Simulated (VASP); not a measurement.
# K2Os (Fm-3m) in VASP: notebook, part 2 of 2

VASP 6.6.1.

**3. Single point, PBE**

INCAR reads:

```
SYSTEM = K2Os
PREC = Accurate
ENCUT = 600
EDIFF = 1E-6
ISMEAR = 0
SIGMA = 0.1
LREAL = .FALSE.
LASPH = .TRUE.
NELM = 120
ALGO = Normal
ISIF = 2
LWAVE = .FALSE.
LCHARG = .FALSE.
GGA = PE
NBANDS = 20
GGA_COMPAT = .FALSE.
```

KPOINTS reads:

```
regular mesh
0
G
  4 4 4
  0 0 0
```

POSCAR reads:

```
K2Os
1.0
    0.0000000000      3.9534463804      3.9534463804
    3.9534463804      0.0000000000      3.9534463804
    3.9534463804      3.9534463804      0.0000000000
K Os
2 1
Direct
    0.2500000000      0.2500000000      0.2500000000
    0.7500000000      0.7500000000      0.7500000000
    0.0000000000      0.0000000000      0.0000000000
```

Potentials or basis: VASP PAW PBE potentials, release 64 (K_sv, Os).

Launch:

```
$ cat potpaw_PBE.64/K_sv/POTCAR potpaw_PBE.64/Os/POTCAR > POTCAR
$ mpirun -np 1 vasp_std > vasp.out
```

OUTCAR:

```text
SYSTEM = K2Os
   PREC = Accurate
   ENCUT = 600
   EDIFF = 1E-6
   ISMEAR = 0
   LREAL = .FALSE.
   LASPH = .TRUE.
   NELM = 120
   ISIF = 2
   GGA = PE

 ion  position               nearest neighbor table
   1  0.250  0.250  0.250-   3 3.42   3 3.42   3 3.42   3 3.42
   2  0.750  0.750  0.750-   3 3.42   3 3.42   3 3.42   3 3.42
   3  0.000  0.000  0.000-   2 3.42   2 3.42   2 3.42   1 3.42   2 3.42   1 3.42   1 3.42   1 3.42

  LATTYP: Found a face centered cubic cell.
 ALAT       =     7.9068927608

  Lattice vectors:

 A1 = (   0.0000000000,   3.9534463804,   3.9534463804)
[... 357 lines left out ...]
  Direction    XX          YY          ZZ          XY          YZ          ZX
  --------------------------------------------------------------------------------------
  -------------------------------------------------------------------------------------
  Total        0.0268704      0.0268704      0.0268704     -0.0000000     -0.0000000      0.0000000
  in kB        0.3483593      0.3483593      0.3483593     -0.0000000     -0.0000000      0.0000000
  external PRESSURE =       0.3483593 kB  Pullay stress =       0.0000000 kB

 VOLUME and BASIS-vectors are now :
 -----------------------------------------------------------------------------
  energy-cutoff  :      600.00
  volume of cell :      123.58
      direct lattice vectors                 reciprocal lattice vectors
     0.000000000  3.953446380  3.953446380    -0.126471932  0.126471932  0.126471932
     3.953446380  0.000000000  3.953446380     0.126471932 -0.126471932  0.126471932
     3.953446380  3.953446380  0.000000000     0.126471932  0.126471932 -0.126471932

 POSITION                                       TOTAL-FORCE (eV/Angst)
 -----------------------------------------------------------------------------------
      1.97672      1.97672      1.97672        -0.000000     -0.000000     -0.000000
      5.93017      5.93017      5.93017         0.000000      0.000000      0.000000
      0.00000      0.00000      0.00000         0.000000      0.000000     -0.000000
 -----------------------------------------------------------------------------------
    total drift:                               -0.000000     -0.000000      0.000000

  FREE ENERGIE OF THE ION-ELECTRON SYSTEM (eV)
  ---------------------------------------------------
  free  energy   TOTEN  =        -7.4250989463 eV

  energy  without entropy=       -7.2943616966  energy(sigma->0) =       -7.35973032
```

OSZICAR:

```text
N       E                     dE             d eps       ncg     rms          rms(c)
DAV:   1     0.188554677200E+03    0.18855E+03   -0.12158E+04   320   0.123E+03
DAV:   2     0.885773980798E+01   -0.17970E+03   -0.17113E+03   352   0.349E+02
DAV:   3    -0.686190566186E+01   -0.15720E+02   -0.15373E+02   532   0.781E+01
DAV:   4    -0.764323491103E+01   -0.78133E+00   -0.76408E+00   472   0.147E+01
DAV:   5    -0.767683692083E+01   -0.33602E-01   -0.33582E-01   464   0.205E+00    0.502E+00
DAV:   6    -0.746761660415E+01    0.20922E+00   -0.11077E+00   448   0.341E+00    0.448E+00
DAV:   7    -0.743792851168E+01    0.29688E-01   -0.19069E-01   520   0.178E+00    0.243E+00
DAV:   8    -0.742183065856E+01    0.16098E-01   -0.53099E-02   372   0.111E+00    0.169E-01
DAV:   9    -0.742384299642E+01   -0.20123E-02   -0.44200E-03   496   0.380E-01    0.147E-01
DAV:  10    -0.742497858079E+01   -0.11356E-02   -0.13989E-03   360   0.201E-01    0.553E-02
DAV:  11    -0.742508201428E+01   -0.10343E-03   -0.46555E-04   424   0.101E-01    0.208E-02
DAV:  12    -0.742509115052E+01   -0.91362E-05   -0.26582E-05   392   0.252E-02    0.108E-02
DAV:  13    -0.742509934809E+01   -0.81976E-05   -0.17714E-05   304   0.159E-02    0.608E-03
DAV:  14    -0.742509894631E+01    0.40178E-06   -0.52372E-06   316   0.121E-02
   1 F= -.74250989E+01 E0= -.73597303E+01  d E =-.130737E+00
```

stdout:

```text
POSCAR found type information on POSCAR K Os
 POSCAR found :  2 types and       3 ions
 scaLAPACK will be used
 LDA part: xc-table for (Slater+PW92), standard interpolation
 POSCAR, INCAR and KPOINTS ok, starting setup
 FFT: planning ... GRIDC
 FFT: planning ... GRID_SOFT
 FFT: planning ... GRID
 WAVECAR not read
 entering main loop
```

Wall time 33 s (1 thread of Intel Xeon 8481C, shared host); peak memory 0.32 GiB.

What came out:

```yaml
Free_energy: -7.4251 eV
Pressure: 0.0 GPa
Band_gap_on_the_k_mesh: zero (bands 13 and 14 overlap by 0.06 eV)
```

Caveat: spin-orbit coupling is left out, which moves the levels of the heavy elements.
